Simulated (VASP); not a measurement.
# AlGa15AsP15 (P1) in VASP: relaxation of volume and atoms at fixed shape with PBEsol

Aim: the relaxation of volume and atoms at fixed shape of AlGa15AsP15 with PBEsol.

Everything below comes from runs of VASP 6.6.1. Logs are shortened: lines on timing, memory, paths and dates and some standing lists are left out, and cuts for length are marked.

## Step 1: The cell of the first run

The typed cell holds 64 atoms: a = 10.905 Å, b = 10.905 Å, c = 10.905 Å, α = 90.00°, β = 90.00°, γ = 90.00°.

## Step 2: Relaxation of volume and atoms at fixed shape, PBEsol

Contents of INCAR:

```
SYSTEM = AlGa15AsP15
PREC = Accurate
ENCUT = 500
EDIFF = 1E-7
ISMEAR = -1
SIGMA = 0.05
LREAL = Auto
LASPH = .True.
NELM = 120
ALGO = Normal
ISIF = 8
LWAVE = .False.
LCHARG = .False.
GGA = PS
IBRION = 2
NSW = 100
EDIFFG = -0.03
ISYM = -1
GGA_COMPAT = .False.
NELMIN = 4
KPAR = 1
```

Contents of KPOINTS:

```
explicit points
1
Reciprocal
  0.25000000   0.25000000   0.25000000 1
```

Contents of POSCAR:

```
AlGa15AsP15
1.0
   10.9052490000      0.0000000000      0.0000000000
    0.0000000000     10.9052490000      0.0000000000
    0.0000000000      0.0000000000     10.9052490000
Ga Al P As
30 2 30 2
Direct
    0.9993380000      0.0010340000      0.0000450000
    0.9967460000      0.9957700000      0.5001870000
    0.9977850000      0.5032460000      0.9983460000
    0.9967580000      0.4974450000      0.5042080000
    0.5032400000      0.0013680000      0.9971180000
    0.5005070000      0.5026000000      0.9990610000
    0.5026240000      0.5027060000      0.5007040000
    0.2485420000      0.2519790000      0.9991690000
    0.2489200000      0.2522790000      0.5019330000
    0.2518730000      0.7512560000      0.9994100000
    0.2486820000      0.7500600000      0.4994560000
    0.7499480000      0.2494330000      0.0026710000
    0.7477590000      0.2465360000      0.4997340000
    0.7476160000      0.7492590000      0.0032450000
    0.7503110000      0.7500930000      0.5000480000
    0.2502140000      0.0012080000      0.2507410000
    0.2504650000      0.0015660000      0.7496030000
    0.2484600000      0.5003520000      0.2492980000
    0.2499230000      0.4980250000      0.7503230000
    0.7495420000      0.0012400000      0.2493100000
    0.7507450000      0.9993930000      0.7499080000
    0.7492440000      0.5017240000      0.2501510000
    0.7498940000      0.5007250000      0.7496880000
    0.9975630000      0.2475260000      0.2476490000
    0.9997920000      0.2483560000      0.7505700000
    0.9983520000      0.7505340000      0.2503320000
    0.0006740000      0.7500400000      0.7522750000
    0.4965860000      0.2505050000      0.2489460000
    0.4989860000      0.2509300000      0.7519110000
    0.4971450000      0.7522820000      0.7460300000
    0.4985210000      0.9979150000      0.4978560000
    0.5001250000      0.7528680000      0.2501090000
    0.1247640000      0.1233210000      0.1243040000
    0.1260020000      0.1259530000      0.6241130000
    0.1209200000      0.6256570000      0.1247070000
    0.1234180000      0.6240610000      0.6256700000
    0.6244280000      0.1275540000      0.1249320000
    0.6254510000      0.1283720000      0.6247760000
    0.6218970000      0.6261000000      0.1238040000
    0.3721890000      0.3754720000      0.1233180000
    0.3741760000      0.3726040000      0.6218060000
    0.3772110000      0.8745840000      0.1231410000
    0.3757300000      0.8756140000      0.6260250000
    0.8753920000      0.3786880000      0.1269660000
    0.8747920000      0.3727270000      0.6266080000
    0.8733920000      0.8735560000      0.1262110000
    0.8781200000      0.8739560000      0.6217390000
    0.3790280000      0.1258010000      0.3722240000
    0.3745600000      0.1247690000      0.8726720000
    0.3735320000      0.6231040000      0.3733010000
    0.3743600000      0.6226520000      0.8725430000
    0.8702530000      0.1238250000      0.3745030000
    0.8776110000      0.1266400000      0.8766560000
    0.8737590000      0.6255720000      0.3761720000
    0.8752160000      0.6228530000      0.8751470000
    0.1242240000      0.3743470000      0.3747670000
    0.1223460000      0.3758590000      0.8728410000
    0.1264570000      0.8745680000      0.3756280000
    0.1259940000      0.8771720000      0.8760670000
    0.6252340000      0.3765210000      0.3760300000
    0.6262690000      0.3741330000      0.8765740000
    0.6238770000      0.8732930000      0.3736030000
    0.6254810000      0.6233330000      0.6257460000
    0.6250060000      0.8751490000      0.8770190000
```

Potentials or basis: VASP PAW PBE potentials, release 64 (Ga_d, Al, P, As).

Launch:

```console
$ cat potpaw_PBE.64/Ga_d/POTCAR potpaw_PBE.64/Al/POTCAR potpaw_PBE.64/P/POTCAR potpaw_PBE.64/As/POTCAR > POTCAR
$ mpirun -np 4 vasp_std > vasp.out
```

OUTCAR:

```text
SYSTEM = AlGa15AsP15
   PREC = Accurate
   ENCUT = 500
   EDIFF = 1E-7
   ISMEAR = -1
   LREAL = Auto
   LASPH = .True.
   NELM = 120
   ISIF = 8
   GGA = PS
   IBRION = 2
   NSW = 100
   EDIFFG = -0.03
   ISYM = -1
   NELMIN = 4

 ion  position               nearest neighbor table
   1  0.999  0.001  0.000-  53 2.33  33 2.34  59 2.36  46 2.39
   2  0.997  0.996  0.500-  47 2.28  58 2.36  52 2.39  34 2.41
   3  0.998  0.503  0.998-  55 2.30  35 2.34  44 2.37  57 2.38
   4  0.997  0.497  0.504-  45 2.32  36 2.36  54 2.39  56 2.39
   5  0.503  0.001  0.997-  64 2.32  37 2.36  49 2.37  42 2.39
   6  0.501  0.503  0.999-  39 2.33  51 2.35  61 2.37  40 2.39
[... 56 lines left out ...]
  63  0.625  0.623  0.626-   7 2.32  23 2.34  15 2.38  30 2.38
  64  0.625  0.875  0.877-   5 2.32  14 2.36  21 2.37  30 2.40

IMPORTANT INFORMATION: All symmetrisations will be switched off!
NOSYMM: (Re-)initialisation of all symmetry stuff for point group C_1.

----------------------------------------------------------------------------------------

                                     Primitive cell

  volume of cell :    1296.9008

  direct lattice vectors                    reciprocal lattice vectors
    10.905249000  0.000000000  0.000000000     0.091698961  0.000000000  0.000000000
     0.000000000 10.905249000  0.000000000     0.000000000  0.091698961  0.000000000
     0.000000000  0.000000000 10.905249000     0.000000000  0.000000000  0.091698961

  length of vectors
    10.905249000 10.905249000 10.905249000     0.091698961  0.091698961  0.091698961

  position of ions in fractional coordinates (direct lattice)
     0.999338000  0.001034000  0.000045000
     0.996746000  0.995770000  0.500187000
     0.997785000  0.503246000  0.998346000
     0.996758000  0.497445000  0.504208000
     0.503240000  0.001368000  0.997118000
     0.500507000  0.502600000  0.999061000
[... 56 lines left out ...]
     0.625481000  0.623333000  0.625746000
     0.625006000  0.875149000  0.877019000

  ion indices of the primitive-cell ions
   primitive index   ion index
                 1           1
                 2           2
                 3           3
                 4           4
                 5           5
                 6           6
[... 56 lines left out ...]
                63          63
                64          64

----------------------------------------------------------------------------------------

 KPOINTS: explicit points

Read explicit list of k-points.

 Found      1 k-points:

 Following reciprocal coordinates:
            Coordinates               Weight
  0.250000  0.250000  0.250000      1.000000
   k-points           NKPTS =      1   k-points in BZ     NKDIM =      1   number of bands    NBANDS=    336
   number of dos      NEDOS =    301   number of ions     NIONS =     64
   total plane-waves  NPLWV = 512000
   dimension x,y,z NGX =    80 NGY =   80 NGZ =   80
   dimension x,y,z NGXF=   160 NGYF=  160 NGZF=  160
   ions per type =              30   2  30   2
   NGX,Y,Z   is equivalent  to a cutoff of  12.20, 12.20, 12.20 a.u.
   NGXF,Y,Z  is equivalent  to a cutoff of  24.39, 24.39, 24.39 a.u.
 SYSTEM =  AlGa15AsP15
   PREC   = accura    normal or accurate (medium, high low for compatibility)
   ISTART =      0    job   : 0-new  1-cont  2-samecut
   ICHARG =      2    charge: 1-file 2-atom 10-const
   ISPIN  =      1    spin polarized calculation?
   LNONCOLLINEAR =      F non collinear calculations
   LSORBIT =      F    spin-orbit coupling
   LASPH  =      T    aspherical Exc in radial PAW
   ENCUT  =  500.0 eV  36.75 Ry    6.06 a.u.  19.88 19.88 19.88*2*pi/ulx,y,z
   NELM   =    120;   NELMIN=  4; NELMDL= -5     # of ELM steps
   EDIFF  = 0.1E-06   stopping-criterion for ELM
   LREAL  =      T    real-space projection
   EDIFFG = -.3E-01   stopping-criterion for IOM
   NSW    =    100    number of steps for IOM
   IBRION =      2    ionic relax: 0-MD 1-quasi-New 2-CG
   NFREE  =      1    steps in history (QN), initial steepest desc. (CG)
   ISIF   =      8    stress and relaxation
   ISYM   =     -1    0-nonsym 1-usesym 2-fastsym
   POTIM  = 0.5000    time-step for ionic-motion
   TEBEG  =    0.0;   TEEND  =   0.0 temperature during run
   PSTRESS=    0.0 pullay stress
   NELECT =     556.0000    total number of electrons
   NUPDOWN=      -1.0000    fix difference up-down
   EMIN   =  10.00;   EMAX   =-10.00  energy-range for DOS
   EFERMI =   0.00;   METHOD = LEGACY
   ISMEAR =    -1;   SIGMA  =   0.05  broadening in eV -4-tet -1-fermi 0-gaus
   EFERMI_NEDOS =   21; number of points for ismear=-14 and -15
   IALGO  =     38    algorithm
   IMIX   =      4    mixing-type and parameters
     AMIX     =   0.40;   BMIX     =  1.00
     AMIX_MAG =   1.60;   BMIX_MAG =  1.00
  volume/ion in A,a.u.               =      20.26       136.75
  Fermi-wavevector in a.u.,A,eV,Ry     =   1.234423  2.332722 20.732576  1.523801
  Thomas-Fermi vector in A             =   2.369114
   LORBIT       =      0    0 simple, 1 ext, 2 COOP (PROOUT), +10 PAW based schemes
   GGA     = PS    functional components
   LHFCALC =     F    Hartree Fock is set to
   AEXX    =    0.0000 exact exchange contribution
   IVDW    =     0    specifies the selected vdW correction
   LEPSILON=     F    determine dielectric tensor
   LRPA    =     F    only Hartree local field effects (RPA)
 conjugate gradient relaxation of ions
 non-spin polarized calculation
  energy-cutoff  :      500.00
  volume of cell :     1296.90
 maximum number of plane-waves:     32951
 NGX is ok and might be reduce to    80

--------------------------------------- Ionic step        1  -------------------------------------------

 number of electron     556.0000156 magnetization

 Free energy of the ion-electron system (eV)
  ---------------------------------------------------
  ext. energy  EPLUGINS =         0.00000000
  ---------------------------------------------------
  free energy    TOTEN  =      -317.29830862 eV

  energy without entropy =     -317.29830859  energy(sigma->0) =     -317.29830860

------------------------ aborting loop because EDIFF is reached ----------------------------------------

  FORCE on cell =-STRESS in cart. coord.  units (eV):
  Direction    XX          YY          ZZ          XY          YZ          ZX
  --------------------------------------------------------------------------------------
  -------------------------------------------------------------------------------------
  Total        1.0772295      1.2381574      1.3435448     -5.3349956     -7.3377230     -5.0860472
  in kB        1.3307977      1.5296064      1.6598008     -6.5907963     -9.0649442     -6.2832481
  external PRESSURE =       1.5067350 kB  Pullay stress =       0.0000000 kB
[... 275 lines left out ...]
  FREE ENERGIE OF THE ION-ELECTRON SYSTEM (eV)
  ---------------------------------------------------
  free  energy   TOTEN  =      -317.7831423127 eV

  energy  without entropy=     -317.7831422794  energy(sigma->0) =     -317.78314230

 E-fermi :   5.3596     XC(G=0): -10.0071

 val. band max:        4.3921583167   @ k =   0.2500   0.2500   0.2500
 cond. band min:       6.3507590736   @ k =   0.2500   0.2500   0.2500
 fundamental gap:      1.9586007570
 Fermi energy:         5.3596037488

 k-point     1 :       0.2500    0.2500    0.2500
  band No.  band energies     occupation
      1     -10.0517      2.00000
      2     -10.0471      2.00000
      3     -10.0449      2.00000
      4     -10.0427      2.00000
      5     -10.0373      2.00000
      6     -10.0354      2.00000
[... 282 lines left out ...]
    289       7.1683      0.00000
    290       7.2133      0.00000
 [bands above 290 left out]

[... ionic steps 4 to 9 ...]

--------------------------------------- Ionic step       10  -------------------------------------------

 number of electron     556.0000346 magnetization

------------------------ aborting loop because EDIFF is reached ----------------------------------------

  FORCE on cell =-STRESS in cart. coord.  units (eV):
  Direction    XX          YY          ZZ          XY          YZ          ZX
  --------------------------------------------------------------------------------------
  -------------------------------------------------------------------------------------
  Total        0.1714784      0.1568873      0.0932373     -5.9269950     -5.9195090     -5.9405458
  in kB        0.2118778      0.1938492      0.1152035     -7.3233631     -7.3141134     -7.3401064
  external PRESSURE =       0.1736435 kB  Pullay stress =       0.0000000 kB
[... 181 lines left out ...]
  energy  without entropy=     -317.8669821832  energy(sigma->0) =     -317.86698220

--------------------------------------- Ionic step       12  -------------------------------------------

 number of electron     556.0000373 magnetization

 Free energy of the ion-electron system (eV)
  ---------------------------------------------------
  ext. energy  EPLUGINS =         0.00000000
  ---------------------------------------------------
  free energy    TOTEN  =      -317.86840506 eV

  energy without entropy =     -317.86840503  energy(sigma->0) =     -317.86840504

 E-fermi :   5.3249     XC(G=0):  -9.9916

 val. band max:        4.3604445451   @ k =   0.2500   0.2500   0.2500
 cond. band min:       6.3065752448   @ k =   0.2500   0.2500   0.2500
 fundamental gap:      1.9461306998
 Fermi energy:         5.3249299868

 k-point     1 :       0.2500    0.2500    0.2500
  band No.  band energies     occupation
      1     -10.0792      2.00000
      2     -10.0756      2.00000
      3     -10.0739      2.00000
      4     -10.0690      2.00000
      5     -10.0672      2.00000
      6     -10.0660      2.00000
[... 282 lines left out ...]
    289       7.1271      0.00000
    290       7.1774      0.00000
 [bands above 290 left out]

------------------------ aborting loop because EDIFF is reached ----------------------------------------

  FORCE on cell =-STRESS in cart. coord.  units (eV):
  Direction    XX          YY          ZZ          XY          YZ          ZX
  --------------------------------------------------------------------------------------
  -------------------------------------------------------------------------------------
  Total       -0.0591600     -0.0913470     -0.1548105     -5.9132884     -5.9392594     -5.9241428
  in kB       -0.0730748     -0.1128323     -0.1912228     -7.3041275     -7.3362070     -7.3175349
  external PRESSURE =      -0.1257100 kB  Pullay stress =       0.0000000 kB
[... 79 lines left out ...]
  FREE ENERGIE OF THE ION-ELECTRON SYSTEM (eV)
  ---------------------------------------------------
  free  energy   TOTEN  =      -317.8684050612 eV

  energy  without entropy=     -317.8684050279  energy(sigma->0) =     -317.86840504

 reached required accuracy - stopping structural energy minimisation
```

It took 22 min on 4 MPI ranks of Intel Xeon 6975P-C (Granite Rapids), shared host; peak memory 0.47 GiB.

Results:

* Free energy: -317.8684 eV
* Relaxed volume: 20.27 Å³/atom
* Relaxed cell: a = 10.906 Å, b = 10.906 Å, c = 10.906 Å, α = 90.00°, β = 90.00°, γ = 90.00°
* Space group after relaxing (to 0.1 Å): P1 (No. 1)
* Energy gained by relaxing: 8.9 meV/atom
* Ionic steps: 12
* Pressure after relaxing: 0.0 GPa
* Largest force after relaxing: 0.022 eV/Å
* Band gap on the k mesh: 1.95 eV

Forces in eV/Å, atoms in the order of the input:
```
Ga  -0.007  0.013 -0.004
Ga  -0.003  0.001  0.012
Ga  -0.006 -0.006 -0.001
Ga   0.002  0.010 -0.007
Ga  -0.011 -0.012  0.011
Ga   0.013  0.005 -0.006
Ga   0.003 -0.008 -0.002
Ga   0.003 -0.003  0.003
Ga  -0.006  0.007  0.006
Ga   0.006 -0.001  0.001
Ga   0.009  0.004  0.005
Ga  -0.014 -0.006 -0.011
Ga  -0.007  0.008  0.007
Ga   0.002 -0.002 -0.009
Ga  -0.005  0.001 -0.007
Ga  -0.007  0.003  0.000
Ga   0.004 -0.006  0.004
Ga   0.016 -0.002  0.010
Ga   0.007  0.016  0.010
Ga   0.008 -0.001 -0.001
Ga  -0.015 -0.003 -0.007
Ga   0.001 -0.004 -0.002
Ga  -0.004  0.009  0.002
Ga   0.012  0.006 -0.012
Ga  -0.001  0.011  0.000
Ga  -0.008 -0.004 -0.008
Ga  -0.013 -0.002 -0.011
Ga   0.009 -0.015  0.009
Ga   0.000 -0.004 -0.002
Ga   0.004 -0.008  0.003
Al   0.005 -0.011  0.002
Al   0.010 -0.002 -0.003
P    0.000 -0.004 -0.005
P    0.003  0.000  0.011
P   -0.001  0.001 -0.001
P    0.002  0.010 -0.001
P    0.003 -0.012 -0.005
P   -0.002 -0.001 -0.001
P    0.003  0.003 -0.007
P    0.014 -0.011  0.000
P    0.001  0.004  0.007
P   -0.002 -0.014  0.002
P    0.008  0.003  0.004
P   -0.007 -0.003 -0.004
P    0.001  0.020  0.001
P   -0.007  0.000 -0.006
P   -0.020 -0.003  0.008
P    0.005 -0.013  0.009
P    0.010 -0.013  0.003
P    0.018  0.011  0.005
P    0.003 -0.001  0.008
P    0.002  0.004 -0.003
P   -0.012  0.002 -0.013
P   -0.014  0.001 -0.002
P   -0.011  0.004 -0.010
P   -0.001  0.000  0.004
P    0.006  0.000  0.007
P   -0.006  0.003  0.008
P   -0.004 -0.005 -0.001
P    0.002  0.010  0.002
P   -0.003  0.004 -0.011
P   -0.004  0.002  0.001
As  -0.001  0.009  0.002
As   0.004 -0.006 -0.003
```

Stress tensor (GPa, compression positive):
```
-0.01 -0.73 -0.73
-0.73 -0.01 -0.73
-0.73 -0.73 -0.02
```

The path:
```csv
step,energy change (eV),largest force (eV/Å),pressure (GPa),volume (Å³)
1,0.0000,1.3191,0.15,1296.90
2,-0.4788,0.3570,-0.21,1300.48
3,-0.4848,0.3358,-0.24,1300.95
4,-0.5321,0.1827,0.12,1295.26
5,-0.5375,0.1483,0.28,1292.62
6,-0.5560,0.1232,-0.06,1297.86
7,-0.5569,0.1215,-0.15,1299.23
8,-0.5645,0.0555,-0.01,1297.10
9,-0.5651,0.0578,0.04,1296.22
10,-0.5679,0.0334,0.02,1296.69
11,-0.5687,0.0378,0.00,1297.04
12,-0.5701,0.0221,-0.01,1297.09
```

Caveat: the PAW data sets were made with another functional, which shifts forces and pressure a little; a shifted mesh leaves out Γ, where band edges can lie. A k mesh can miss the band edges.
